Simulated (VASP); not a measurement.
# ZnS (I-4m2) in VASP: single point with HSE06

Aim: the single point of ZnS with HSE06.

All numbers are computed with VASP 6.6.1; they aren't measurements. Logs are shortened: lines on timing, memory, paths and dates and some standing lists are left out, and cuts for length are marked.

## 1. The cell of the first run

Symmetry: I-4m2, No. 119, tetragonal system. Conventional cell: a = 3.750 Å, b = 3.750 Å, c = 5.421 Å, α = 90.00°, β = 90.00°, γ = 90.00°. Within 3.1 Å of Zn (site symmetry -4m2) lie 4 S at 2.31 Å. S (site symmetry -4m2) has 4 Zn at 2.31 Å within 3.1 Å.

## 2. Single point, HSE06

Contents of POSCAR:

```
ZnS
1.0
    0.0000000000      2.6516219431      2.7105122494
    2.6516219431      0.0000000000      2.7105122494
    2.6516219431      2.6516219431      0.0000000000
Zn S
1 1
Direct
    0.0000000000      0.0000000000      0.0000000000
    0.2500000000      0.2500000000      0.2500000000
```

Contents of INCAR.step1:

```
SYSTEM = ZnS
PREC = Accurate ; ENCUT = 400
EDIFF = 1E-5 ; ISMEAR = 0
SIGMA = 0.01 ; LREAL = .False.
LASPH = .True. ; NELM = 120
ALGO = Normal ; ISIF = 2
LWAVE = .True. ; LCHARG = .False.
GGA = PE ; NBANDS = 16
GGA_COMPAT = .False.
```

Contents of INCAR.step2:

```
SYSTEM = ZnS
PREC = Accurate ; ENCUT = 400
EDIFF = 1E-6 ; ISMEAR = 0
SIGMA = 0.01 ; LREAL = .False.
LASPH = .True. ; NELM = 120
ALGO = Normal ; ISIF = 2
LWAVE = .False. ; LCHARG = .False.
GGA = PE ; LHFCALC = .True.
HFSCREEN = 0.2079 ; PRECFOCK = Normal
ISTART = 1 ; NBANDS = 16
GGA_COMPAT = .False.
```

Contents of KPOINTS:

```
Automatic mesh
0
Gamma
  4 4 4
  0 0 0
```

Potentials or basis: VASP PAW PBE potentials, release 64 (Zn, S).

On the command line:

```console
> cat potpaw_PBE.64/Zn/POTCAR potpaw_PBE.64/S/POTCAR > POTCAR
> cp INCAR.step1 INCAR
> mpirun -np 1 vasp_std > vasp.out
> cp INCAR.step2 INCAR
> mpirun -np 1 vasp_std > vasp.out
```

OUTCAR:

```text
SYSTEM = ZnS
   PREC = Accurate
   ENCUT = 400
   EDIFF = 1E-6
   ISMEAR = 0
   LREAL = .False.
   LASPH = .True.
   NELM = 120
   ISIF = 2
   GGA = PE
   LHFCALC = .True.
   HFSCREEN = 0.2079
   PRECFOCK = Normal
   ISTART = 1

 ion  position               nearest neighbor table
   1  0.000  0.000  0.000-   2 2.31   2 2.31   2 2.31   2 2.31
   2  0.250  0.250  0.250-   1 2.31   1 2.31   1 2.31   1 2.31

  LATTYP: Found a body centered tetragonal cell.
 ALAT       =     3.7499597142
 C/A-ratio  =     1.4456220632

  Lattice vectors:

 A1 = (  -2.6516219431,   0.0000000000,   2.7105122494)
 A2 = (   2.6516219431,   0.0000000000,   2.7105122494)
 A3 = (   0.0000000000,   2.6516219431,  -2.7105122494)

Analysis of symmetry for initial positions (statically):
=====================================================================
 Subroutine PRICEL returns:
 Original cell was already a primitive cell.

 Routine SETGRP: Setting up the symmetry group for a
 body centered tetragonal supercell.

 Subroutine GETGRP returns: Found  8 space group operations
 (whereof  8 operations were pure point group operations)
 out of a pool of 16 trial point group operations.

The static configuration has the point symmetry D_2d.

Analysis of symmetry for dynamics (positions and initial velocities):
=====================================================================
 Subroutine PRICEL returns:
 Original cell was already a primitive cell.

 Routine SETGRP: Setting up the symmetry group for a
 body centered tetragonal supercell.

 Subroutine GETGRP returns: Found  8 space group operations
 (whereof  8 operations were pure point group operations)
 out of a pool of 16 trial point group operations.

The dynamic configuration has the point symmetry D_2d.

 Subroutine INISYM returns: Found  8 space group operations
 (whereof  8 operations are pure point group operations),
 and found     1 'primitive' translations

----------------------------------------------------------------------------------------

                                     Primitive cell

  volume of cell :      38.1158

  direct lattice vectors                    reciprocal lattice vectors
     0.000000000  2.651621943  2.710512249    -0.188563834  0.188563834  0.184466977
     2.651621943  0.000000000  2.710512249     0.188563834 -0.188563834  0.184466977
     2.651621943  2.651621943  0.000000000     0.188563834  0.188563834 -0.184466977

  length of vectors
[... 77 lines left out ...]
   ISYM   =      3    0-nonsym 1-usesym 2-fastsym
   POTIM  = 0.5000    time-step for ionic-motion
   TEBEG  =    0.0;   TEEND  =   0.0 temperature during run
   PSTRESS=    0.0 pullay stress
   NELECT =      18.0000    total number of electrons
   NUPDOWN=      -1.0000    fix difference up-down
   EMIN   =  10.00;   EMAX   =-10.00  energy-range for DOS
   EFERMI =   0.00;   METHOD = LEGACY
   ISMEAR =     0;   SIGMA  =   0.01  broadening in eV -4-tet -1-fermi 0-gaus
   EFERMI_NEDOS =   21; number of points for ismear=-14 and -15
   IALGO  =     38    algorithm
   IMIX   =      1    mixing-type and parameters
     AMIX     =   0.40;   BMIX     =  1.00
     AMIX_MAG =   1.60;   BMIX_MAG =  1.00
  volume/ion in A,a.u.               =      19.06       128.61
  Fermi-wavevector in a.u.,A,eV,Ry     =   1.274865  2.409145 22.113281  1.625280
  Thomas-Fermi vector in A             =   2.407609
   LORBIT       =      0    0 simple, 1 ext, 2 COOP (PROOUT), +10 PAW based schemes
   GGA     = PE    functional components
   LHFCALC =     T    Hartree Fock is set to
   PRECFOCK=normal    Normal, Fast or Accurate (Low or Medium for compatibility)
   ENCUT4O =  -1.0   cutoff for four orbital integrals eV
   NKREDX  =     1    reduce k-point grid by
   NKREDY  =     1    reduce k-point grid by
   NKREDZ  =     1    reduce k-point grid by
   AEXX    =    0.2500 exact exchange contribution
   HFSCREEN=    0.2079 screening length (either q_TF or 0.3 A-1)
   HFSCREENC=   0.2079 screening length for correlation (either q_TF or 0.3 A-1)
   ENCUTFOCK=  -1.0 apply spherical cutoff to Coloumb kernel
   IVDW    =     0    specifies the selected vdW correction
   LEPSILON=     F    determine dielectric tensor
   LRPA    =     F    only Hartree local field effects (RPA)
 non-spin polarized calculation
 Gauss-broadening in eV      SIGMA  =   0.01
  energy-cutoff  :      400.00
  volume of cell :       38.12
 maximum number of plane-waves:       706
 NGX is ok and might be reduce to    28

 number of electron      17.9999991 magnetization

 Free energy of the ion-electron system (eV)
  ---------------------------------------------------
  ext. energy  EPLUGINS =         0.00000000
  ---------------------------------------------------
  free energy    TOTEN  =        -8.30908930 eV

  energy without entropy =       -8.30908930  energy(sigma->0) =       -8.30908930

 E-fermi :   1.8100     XC(G=0):  -8.0932

 val. band max:        1.7435812321   @ k =   0.0000   0.0000   0.0000
 cond. band min:       5.2218204516   @ k =   0.0000   0.0000   0.0000
 fundamental gap:      3.4782392195
 Fermi energy:         1.8099669653

 k-point     1 :       0.0000    0.0000    0.0000
  band No.  band energies     occupation
      1     -12.8523      2.00000
      2      -6.2701      2.00000
      3      -6.2588      2.00000
      4      -6.2588      2.00000
      5      -5.7822      2.00000
      6      -5.7767      2.00000
[... 224 lines left out ...]
      3      -6.0133      2.00000
      4      -5.8251      2.00000
      5      -5.8075      2.00000
      6      -5.2898      2.00000
[... 8 lines left out ...]
     15      17.7009      0.00000
     16      18.4346      0.00000

------------------------ aborting loop because EDIFF is reached ----------------------------------------

  FORCE on cell =-STRESS in cart. coord.  units (eV):
  Direction    XX          YY          ZZ          XY          YZ          ZX
  --------------------------------------------------------------------------------------
  -------------------------------------------------------------------------------------
  Total        0.9843822      0.9843822      0.7615119      0.0000000      0.0000000      0.0000000
  in kB       41.3780269     41.3780269     32.0097813      0.0000000      0.0000000      0.0000000
  external PRESSURE =      38.2552784 kB  Pullay stress =       0.0000000 kB

 VOLUME and BASIS-vectors are now :
 -----------------------------------------------------------------------------
  energy-cutoff  :      400.00
  volume of cell :       38.12
      direct lattice vectors                 reciprocal lattice vectors
     0.000000000  2.651621943  2.710512249    -0.188563834  0.188563834  0.184466977
     2.651621943  0.000000000  2.710512249     0.188563834 -0.188563834  0.184466977
     2.651621943  2.651621943  0.000000000     0.188563834  0.188563834 -0.184466977

 POSITION                                       TOTAL-FORCE (eV/Angst)
 -----------------------------------------------------------------------------------
      0.00000      0.00000      0.00000        -0.000000     -0.000000     -0.000000
      1.32581      1.32581      1.35526         0.000000      0.000000      0.000000
 -----------------------------------------------------------------------------------
    total drift:                               -0.000027     -0.000024      0.000046

  FREE ENERGIE OF THE ION-ELECTRON SYSTEM (eV)
  ---------------------------------------------------
  free  energy   TOTEN  =        -8.3090893036 eV

  energy  without entropy=       -8.3090893036  energy(sigma->0) =       -8.30908930
```

Run time: 5.5 min. Hardware: 1 thread of Intel Xeon 8481C, shared host; peak memory 0.25 GiB.

What came out:

| Item | Value |
| --- | --- |
| Free energy | -8.3091 eV |
| Pressure | 3.8 GPa |
| Band gap on the k mesh | 3.48 eV |

Caveat: the k points lie up to 0.51 Å⁻¹ apart; the PAW data sets were made with another functional, which shifts forces and pressure a little.
